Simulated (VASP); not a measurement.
# BN (a cell with a defect) in VASP: settings compared

The runs below take BN (a cell with a defect) through relaxation of the atoms, single point, with PBE, HSE06, r2SCAN.

All numbers are computed with VASP 6.6.1; they aren't measurements. Logs are shortened: lines on timing, memory, paths and dates and some standing lists are left out, and cuts for length are marked.

**1. The cell of the first run**

The cell holds a defect, 34 atoms: a = 7.465 Å, b = 7.465 Å, c = 6.495 Å, α = 90.00°, β = 90.00°, γ = 120.00°.

**2. Relaxation of the atoms, PBE, collinear spin**

Contents of INCAR:

```
PREC = Accurate
ENCUT = 520
EDIFF = 1E-7
ISMEAR = 0
SIGMA = 0.01
LREAL = Auto
LASPH = True
NELM = 200
ALGO = Normal
ISIF = 2
LWAVE = False
LCHARG = False
ISPIN = 2
MAGMOM = 0 0.07 0 0.01 0 0 0 0.08 0 0 0.01 0 0.01 0 0.01 0 0.01 0.01 0 0.04 0 0.05 0 0 0.33 0 0.04 0 0.01 0 0.31 0 0.01 0
LORBIT = 11
NUPDOWN = 2.0
GGA = PE
IBRION = 2
NSW = 100
EDIFFG = -0.03
GGA_COMPAT = False
NELMIN = 4
ISYM = -1
```

Contents of KPOINTS:

```
explicit points
1
Reciprocal
  0.25000000   0.25000000   0.25000000 1
```

Contents of POSCAR:

```
BN
1.0
    7.4650312800      0.0000000000      0.0000000000
   -3.7325156400      6.4649067300      0.0000000000
    0.0000000000      0.0000000000      6.4954828800
B N
17 17
Direct
    0.1111111100      0.2222222200      0.2500000000
    0.2222222200      0.1111111100      0.7500000000
    0.1111111100      0.5555555600      0.2500000000
    0.2222222200      0.4444444400      0.7500000000
    0.1111111100      0.8888888900      0.2500000000
    0.2222222200      0.7777777800      0.7500000000
    0.4444444400      0.2222222200      0.2500000000
    0.5555555600      0.1111111100      0.7500000000
    0.4444444400      0.5555555600      0.2500000000
    0.4444444400      0.8888888900      0.2500000000
    0.5555555600      0.7777777800      0.7500000000
    0.7777777800      0.2222222200      0.2500000000
    0.8888888900      0.1111111100      0.7500000000
    0.7777777800      0.5555555600      0.2500000000
    0.8888888900      0.4444444400      0.7500000000
    0.7777777800      0.8888888900      0.2500000000
    0.8888888900      0.7777777800      0.7500000000
    0.1111111100      0.2222222200      0.7500000000
    0.2222222200      0.1111111100      0.2500000000
    0.1111111100      0.5555555600      0.7500000000
    0.2222222200      0.4444444400      0.2500000000
    0.1111111100      0.8888888900      0.7500000000
    0.2222222200      0.7777777800      0.2500000000
    0.5555555600      0.1111111100      0.2500000000
    0.4444444400      0.5555555600      0.7500000000
    0.5555555600      0.4444444400      0.2500000000
    0.4444444400      0.8888888900      0.7500000000
    0.5555555600      0.7777777800      0.2500000000
    0.7777777800      0.2222222200      0.7500000000
    0.8888888900      0.1111111100      0.2500000000
    0.7777777800      0.5555555600      0.7500000000
    0.8888888900      0.4444444400      0.2500000000
    0.7777777800      0.8888888900      0.7500000000
    0.8888888900      0.7777777800      0.2500000000
```

Potentials or basis: VASP PAW PBE potentials, release 64 (B, N).

The run is started by

```
cat potpaw_PBE.64/B/POTCAR potpaw_PBE.64/N/POTCAR > POTCAR
mpirun -np 1 vasp_std > vasp.out
```

OUTCAR:

```text
PREC = Accurate
   ENCUT = 520
   EDIFF = 1E-7
   ISMEAR = 0
   LREAL = Auto
   LASPH = True
   NELM = 200
   ISIF = 2
   ISPIN = 2
   LORBIT = 11
   NUPDOWN = 2.0
   GGA = PE
   IBRION = 2
   NSW = 100
   EDIFFG = -0.03
   NELMIN = 4
   ISYM = -1

 ion  position               nearest neighbor table
   1  0.111  0.222  0.250-  19 1.44  30 1.44  21 1.44
   2  0.222  0.111  0.750-  18 1.44  22 1.44
   3  0.111  0.556  0.250-  32 1.44  23 1.44  21 1.44
   4  0.222  0.444  0.750-  25 1.44  18 1.44  20 1.44
   5  0.111  0.889  0.250-  23 1.44  34 1.44  19 1.44
   6  0.222  0.778  0.750-  22 1.44  27 1.44  20 1.44
   7  0.444  0.222  0.250-  19 1.44  26 1.44  24 1.44
   8  0.556  0.111  0.750-  29 1.44  27 1.44
   9  0.444  0.556  0.250-  21 1.44  28 1.44  26 1.44
  10  0.444  0.889  0.250-  23 1.44  24 1.44  28 1.44
  11  0.556  0.778  0.750-  33 1.44  25 1.44  27 1.44
  12  0.778  0.222  0.250-  30 1.44  24 1.44  32 1.44
  13  0.889  0.111  0.750-  29 1.44  18 1.44  33 1.44
  14  0.778  0.556  0.250-  26 1.44  34 1.44  32 1.44
[... 8 lines left out ...]
  23  0.222  0.778  0.250-   5 1.44  10 1.44   3 1.44
  24  0.556  0.111  0.250-  12 1.44  10 1.44   7 1.44
  25  0.444  0.556  0.750-   4 1.44  11 1.44
  26  0.556  0.444  0.250-  14 1.44   7 1.44   9 1.44
  27  0.444  0.889  0.750-   6 1.44   8 1.44  11 1.44
  28  0.556  0.778  0.250-  16 1.44   9 1.44  10 1.44
  29  0.778  0.222  0.750-  13 1.44   8 1.44  15 1.44
  30  0.889  0.111  0.250-  12 1.44   1 1.44  16 1.44
  31  0.778  0.556  0.750-  17 1.44  15 1.44
  32  0.889  0.444  0.250-   3 1.44  12 1.44  14 1.44
  33  0.778  0.889  0.750-  17 1.44  11 1.44  13 1.44
  34  0.889  0.778  0.250-  16 1.44   5 1.44  14 1.44

IMPORTANT INFORMATION: All symmetrisations will be switched off!
NOSYMM: (Re-)initialisation of all symmetry stuff for point group C_1.

----------------------------------------------------------------------------------------

                                     Primitive cell

  volume of cell :     313.4768

  direct lattice vectors                    reciprocal lattice vectors
     7.465031280  0.000000000  0.000000000     0.133957912  0.077340636  0.000000000
    -3.732515640  6.464906730  0.000000000     0.000000000  0.154681273  0.000000000
     0.000000000  0.000000000  6.495482880     0.000000000  0.000000000  0.153953142

  length of vectors
     7.465031280  7.465031281  6.495482880     0.154681273  0.154681273  0.153953142

  position of ions in fractional coordinates (direct lattice)
     0.111111110  0.222222220  0.250000000
     0.222222220  0.111111110  0.750000000
[... 166 lines left out ...]
      5     -14.6934      1.00000
      6     -14.3507      1.00000
[... 158 lines left out ...]
     79       8.6576      0.00000
     80       9.0199      0.00000
 [bands above 80 left out]

------------------------ aborting loop because EDIFF is reached ----------------------------------------

  FORCE on cell =-STRESS in cart. coord.  units (eV):
  Direction    XX          YY          ZZ          XY          YZ          ZX
  --------------------------------------------------------------------------------------
  -------------------------------------------------------------------------------------
  Total       10.4804317     17.3476682      5.8003417      1.2089820     -0.0878803      0.0323699
  in kB       53.5654081     88.6638024     29.6455030      6.1790979     -0.4491553      0.1654424
  external PRESSURE =      57.2915712 kB  Pullay stress =       0.0000000 kB
[... 185 lines left out ...]
  FREE ENERGIE OF THE ION-ELECTRON SYSTEM (eV)
  ---------------------------------------------------
  free  energy   TOTEN  =      -289.6986041436 eV

  energy  without entropy=     -289.6986041436  energy(sigma->0) =     -289.69860414

[... ionic steps 4 to 13 ...]

--------------------------------------- Ionic step       14  -------------------------------------------

 number of electron     136.0000002 magnetization       2.0000001

------------------------ aborting loop because EDIFF is reached ----------------------------------------
[... 131 lines left out ...]
--------------------------------------- Ionic step       16  -------------------------------------------

 number of electron     136.0000002 magnetization       2.0000001

 Free energy of the ion-electron system (eV)
  ---------------------------------------------------
  ext. energy  EPLUGINS =         0.00000000
  ---------------------------------------------------
  free energy    TOTEN  =      -289.76201175 eV

  energy without entropy =     -289.76201175  energy(sigma->0) =     -289.76201175

 E-fermi :   2.2519     XC(G=0):  -9.9902

 val. band max:        2.4487634660   @ k =   0.2500   0.2500   0.2500
 cond. band min:       3.2147563821   @ k =   0.2500   0.2500   0.2500
 fundamental gap:      0.7659929162
 Fermi energy:         2.5492859164

 spin component 1

 k-point     1 :       0.2500    0.2500    0.2500
  band No.  band energies     occupation
      1     -15.4535      1.00000
      2     -15.2026      1.00000
      3     -15.0440      1.00000
      4     -14.7346      1.00000
      5     -14.7068      1.00000
      6     -14.3518      1.00000
[... 158 lines left out ...]
     79       8.7389      0.00000
     80       8.9974      0.00000
 [bands above 80 left out]

------------------------ aborting loop because EDIFF is reached ----------------------------------------

  FORCE on cell =-STRESS in cart. coord.  units (eV):
  Direction    XX          YY          ZZ          XY          YZ          ZX
  --------------------------------------------------------------------------------------
  -------------------------------------------------------------------------------------
  Total       11.1559861     24.4724775      5.8937332      0.1455910     -0.0930655      0.0479682
  in kB       57.0181615    125.0786491     30.1228265      0.7441143     -0.4756570      0.2451650
  external PRESSURE =      70.7398790 kB  Pullay stress =       0.0000000 kB
[... 49 lines left out ...]
  FREE ENERGIE OF THE ION-ELECTRON SYSTEM (eV)
  ---------------------------------------------------
  free  energy   TOTEN  =      -289.7620117472 eV

  energy  without entropy=     -289.7620117472  energy(sigma->0) =     -289.76201175

 reached required accuracy - stopping structural energy minimisation

 total charge

# of ion       s       p       d       tot
------------------------------------------
    1        0.758   1.452   0.000   2.210
    2        0.744   1.248   0.000   1.993
    3        0.757   1.449   0.000   2.206
    4        0.758   1.452   0.000   2.211
    5        0.757   1.451   0.000   2.208
    6        0.763   1.451   0.000   2.214
[... 26 lines left out ...]
   33        1.234   2.824   0.000   4.057
   34        1.231   2.812   0.000   4.043
--------------------------------------------------
tot         33.835  71.473   0.000 105.307

 magnetization (x)

# of ion       s       p       d       tot
------------------------------------------
    1       -0.000   0.000   0.000   0.000
    2        0.024   0.130   0.000   0.154
    3       -0.000  -0.000   0.000  -0.000
    4        0.003   0.013   0.000   0.016
    5       -0.000  -0.000   0.000  -0.000
    6        0.002  -0.001   0.000   0.002
[... 26 lines left out ...]
   33        0.001   0.010   0.000   0.011
   34       -0.000  -0.000   0.000  -0.000
--------------------------------------------------
tot          0.156   1.242   0.000   1.398
```

OSZICAR:

```text
N       E                     dE             d eps       ncg     rms          rms(c)
DAV:   1     0.736700445432E+03    0.73670E+03   -0.70109E+04   348   0.146E+03
DAV:   2    -0.252154244452E+03   -0.98885E+03   -0.94801E+03   456   0.335E+02
[... 170 lines left out ...]
DAV:   2    -0.289762029390E+03   -0.86379E-04   -0.13032E-03   400   0.130E-01    0.408E-02
DAV:   3    -0.289762014595E+03    0.14795E-04   -0.58032E-05   392   0.356E-02    0.236E-02
DAV:   4    -0.289762011674E+03    0.29210E-05   -0.32983E-05   400   0.209E-02    0.126E-02
DAV:   5    -0.289762011824E+03   -0.15038E-06   -0.28813E-06   384   0.807E-03    0.689E-03
DAV:   6    -0.289762011773E+03    0.51368E-07   -0.12454E-06   408   0.421E-03    0.321E-03
DAV:   7    -0.289762011747E+03    0.25388E-07   -0.21887E-07   296   0.196E-03
  16 F= -.28976201E+03 E0= -.28976201E+03  d E =-.155585E-03  mag=     2.0000
```

CONTCAR:

```text
BN
   1.00000000000000
     7.4650312799999998    0.0000000000000000    0.0000000000000000
    -3.7325156399999999    6.4649067300000000    0.0000000000000000
     0.0000000000000000    0.0000000000000000    6.4954828800000000
  B               N
    17    17
Direct
     0.1115065342389957    0.2224525394596107    0.2500146621019821
     0.2155015388905656    0.1038469382800475    0.7499267295894259
     0.1111870058238231    0.5549942280205056    0.2500419915891544
     0.2290637344388204    0.4468538611438218    0.7498290147921721
     0.1109289449898223    0.8884090811724937    0.2499686557020713
     0.2193730412089393    0.7723867246942268    0.7499500330604936
[... 26 lines left out ...]
     0.7809794022180168    0.8943255880339106    0.7501711116180970
     0.8887778821577585    0.7780631326182041    0.2497754392822358

  0.00000000E+00  0.00000000E+00  0.00000000E+00
  0.00000000E+00  0.00000000E+00  0.00000000E+00
  0.00000000E+00  0.00000000E+00  0.00000000E+00
  0.00000000E+00  0.00000000E+00  0.00000000E+00
  0.00000000E+00  0.00000000E+00  0.00000000E+00
  0.00000000E+00  0.00000000E+00  0.00000000E+00
[... 26 lines left out ...]
  0.00000000E+00  0.00000000E+00  0.00000000E+00
  0.00000000E+00  0.00000000E+00  0.00000000E+00
```

It took 16 min on 1 thread of Intel Xeon 8259CL, shared host; peak memory 0.49 GiB.

Results:

| Item | Value |
| --- | --- |
| Free energy | -289.7620 eV |
| Energy gained by relaxing | 12.1 meV/atom |
| Ionic steps | 16 |
| Pressure after relaxing | 7.1 GPa |
| Largest force after relaxing | 0.025 eV/Å |
| Net moment | 2.00 μB per cell |
| Site moments | B +0.00, +0.15, -0.00, +0.02, +0.17, +0.01 (each value once); N +0.01, +0.00, +0.05, -0.00, +0.06, +0.42, +0.40 (each value once) μB |
| Valence electrons inside the program's atomic spheres | B 2.21, 1.99, 1.98, 2.20, 2.15 (each value once); N 4.02, 4.04, 4.01, 4.03, 3.87, 4.05, 3.88, 4.06 (each value once) |

Forces on the atoms (eV/Å):
```
B    0.003 -0.009  0.000
B   -0.009  0.008 -0.002
B    0.000  0.011  0.001
B    0.006 -0.012  0.000
B    0.014  0.002 -0.001
B   -0.001  0.000  0.000
B    0.005 -0.017  0.000
B    0.005  0.002  0.003
B   -0.002  0.001 -0.001
B   -0.010  0.006  0.002
B   -0.002 -0.005  0.002
B    0.000 -0.007  0.002
B    0.009  0.007  0.003
B    0.010  0.000 -0.001
B   -0.004 -0.002 -0.002
B    0.002  0.008  0.000
B    0.003 -0.006 -0.003
N   -0.003 -0.005 -0.001
N   -0.005  0.007 -0.001
N   -0.011 -0.015 -0.001
N    0.005  0.003  0.000
N   -0.015  0.007 -0.003
N    0.000 -0.005  0.000
N    0.002  0.005  0.003
N   -0.013 -0.007  0.001
N   -0.003  0.010 -0.002
N    0.010  0.003  0.002
N    0.010 -0.006  0.001
N   -0.008  0.008  0.003
N    0.002 -0.002  0.002
N    0.022 -0.010 -0.008
N   -0.004  0.005  0.001
N   -0.006  0.018  0.003
N   -0.008 -0.003 -0.002
```

Step by step:
```tsv
step	energy change (eV)	largest force (eV/Å)	pressure (GPa)
1	0.0000	2.5794	5.73
2	1.5227	6.6391	11.11
3	-0.3467	0.6392	6.56
4	-0.3481	1.4478	7.36
5	-0.3790	0.5103	6.94
6	-0.3959	0.4373	7.30
7	-0.3973	0.3920	7.22
8	-0.4019	0.4521	7.34
9	-0.4045	0.2418	7.29
10	-0.4071	0.1795	7.25
11	-0.4075	0.1152	7.26
12	-0.4095	0.0684	7.16
13	-0.4095	0.0744	7.16
14	-0.4099	0.0700	7.09
15	-0.4100	0.0415	7.11
16	-0.4101	0.0253	7.07
```

Final structure:
```yaml
crystal:
  lattice:
    - [7.46503, 0.00000, 0.00000]
    - [-3.73252, 6.46491, 0.00000]
    - [0.00000, 0.00000, 6.49548]
  atoms:
    - { symbol: B, position: [0.11151, 0.22245, 0.25001] }
    - { symbol: B, position: [0.21550, 0.10385, 0.74993] }
    - { symbol: B, position: [0.11119, 0.55499, 0.25004] }
    - { symbol: B, position: [0.22906, 0.44685, 0.74983] }
    - { symbol: B, position: [0.11093, 0.88841, 0.24997] }
    - { symbol: B, position: [0.21937, 0.77239, 0.74995] }
    - { symbol: B, position: [0.44516, 0.22310, 0.24995] }
    - { symbol: B, position: [0.55413, 0.10347, 0.75009] }
    - { symbol: B, position: [0.44500, 0.55518, 0.24992] }
    - { symbol: B, position: [0.44475, 0.88842, 0.25007] }
    - { symbol: B, position: [0.55858, 0.77651, 0.75017] }
    - { symbol: B, position: [0.77827, 0.22245, 0.25011] }
    - { symbol: B, position: [0.88919, 0.11313, 0.75013] }
    - { symbol: B, position: [0.77741, 0.55517, 0.25002] }
    - { symbol: B, position: [0.88321, 0.44697, 0.75009] }
    - { symbol: B, position: [0.77785, 0.88842, 0.24999] }
    - { symbol: B, position: [0.88412, 0.77608, 0.74989] }
    - { symbol: N, position: [0.11760, 0.22317, 0.74987] }
    - { symbol: N, position: [0.22212, 0.11127, 0.24998] }
    - { symbol: N, position: [0.11028, 0.55282, 0.74993] }
    - { symbol: N, position: [0.22203, 0.44452, 0.25002] }
    - { symbol: N, position: [0.11387, 0.88868, 0.74984] }
    - { symbol: N, position: [0.22208, 0.77793, 0.25003] }
    - { symbol: N, position: [0.55535, 0.11137, 0.25017] }
    - { symbol: N, position: [0.44490, 0.56189, 0.75005] }
    - { symbol: N, position: [0.55535, 0.44458, 0.24984] }
    - { symbol: N, position: [0.44233, 0.88823, 0.75012] }
    - { symbol: N, position: [0.55552, 0.77812, 0.25009] }
    - { symbol: N, position: [0.77250, 0.22256, 0.75029] }
    - { symbol: N, position: [0.88885, 0.11144, 0.25010] }
    - { symbol: N, position: [0.78351, 0.56196, 0.74949] }
    - { symbol: N, position: [0.88871, 0.44456, 0.25007] }
    - { symbol: N, position: [0.78098, 0.89433, 0.75017] }
    - { symbol: N, position: [0.88878, 0.77806, 0.24978] }
```

Caveat: the total moment is fixed, so each spin has its own Fermi level and the state may be an excited one.

[end of part 1 of 2]
